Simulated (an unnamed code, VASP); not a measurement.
# Cr in VASP and in the unnamed code

```
Cr
1.0
     1.97866   -1.40355    0.00000
     1.97866    1.40355    0.00000
     0.00000    0.00000    8.00503
Cr
4
Direct
  0.75008 0.24992 0.12500
  0.74992 0.25008 0.62500
  0.24992 0.75008 0.87500
  0.25008 0.74992 0.37500
```

Alike in both runs: functional PBEsol; k mesh 6 × 6 × 4; occupations gaussian, width 0.1 eV; no spin polarisation.

The unnamed code relaxed the structure, and its values are those at the end. VASP's run is a single point on that final structure, the one shown.

|  | VASP | unnamed code |
| --- | --- | --- |
| version | VASP 6.6.1 | unnamed code |
| potentials or method | VASP PAW PBE potentials, release 64 (Cr_pv) | scalar-relativistic, plane waves, PAW |
| plane-wave cutoff (eV) | 520 | 420 |
| valence electrons in the cell | 48 | 56 |

|  | VASP | unnamed code | unnamed code less VASP |
| --- | --- | --- | --- |
| gap on the k mesh at the Fermi level (eV) | none | none | - |
| pressure (GPa) | -0.5 | 0.0 | +0.53 |

VASP's potentials were made for PBE, not for PBEsol. A gap of «none» marks a metal or a gap that the smearing closes. With one functional, cell and mesh, what is left measures potentials, basis and numerics. VASP's potentials hold 48 valence electrons a cell and the unnamed code's 56, so a difference there can come from the potentials and not from the codes.

The k mesh is coarse, so the values compare programs but aren't converged.
